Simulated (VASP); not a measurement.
Here is a VASP 6.6.1 calculation.

The input INCAR:

```
SYSTEM = W
PREC     = Accurate       ! precision mode
ENCUT    = 400            ! plane-wave cutoff, eV
EDIFF    = 1E-6           ! SCF threshold, eV
ISMEAR   = 1              ! smearing method
SIGMA    = 0.1            ! smearing width, eV
LREAL    = .FALSE.        ! projectors in reciprocal space
LASPH    = .TRUE.         ! aspherical terms in the spheres
NELM     = 120            ! most SCF steps
ALGO     = Normal         ! electronic algorithm
ISIF     = 2              ! what is computed and relaxed
LWAVE    = .FALSE.        ! write WAVECAR
LCHARG   = .FALSE.        ! write CHGCAR
LDIPOL   = .TRUE.       
IDIPOL   = 3            
DIPOL    = 0.5 0.5 0.647
GGA      = PE             ! functional
NBANDS   = 36             ! bands
GGA_COMPAT= .FALSE.      
NELMDL   = -8
```

KPOINTS

```
regular mesh
0
G
  14 14 1
  0 0 0
```

The input POSCAR:

```
W
1.0
    2.7370400956      0.0000000045      0.0000000000
   -0.9123467280      2.5805061389      0.0000000000
    0.0000000000      0.0000000000     28.2095976930
W
4
Direct
   -0.0001178723      1.0001178723      0.5267455923
    0.4998818230      0.5001181770      0.6069608971
    0.0008729648      0.9991270352      0.6874684024
    0.5007116958      0.4992883042      0.7649274785
```

Potentials or basis: VASP PAW PBE potentials, release 64 (W_sv).

Command:

```console
$ cat potpaw_PBE.64/W_sv/POTCAR > POTCAR
$ mpirun -np 1 vasp_std > vasp.out
```

Predict the band gap on the k mesh.

zero (bands 28 and 29 overlap by 1.93 eV).

Predict the largest force.

0.595 eV/Å.

Forces in eV/Å, atoms in the order of the input:
```
W   -0.001  0.000  0.595
W    0.012 -0.009 -0.589
W   -0.015  0.010 -0.060
W    0.003 -0.002  0.054
```

Caveat: spin-orbit coupling is left out, which moves the levels of the heavy elements.

Run time: the PBE single point behind this (4 atoms in its input) took 8.2 min of wall time on one MPI rank of Intel Xeon 8481C. The host was shared, so the time is rough.
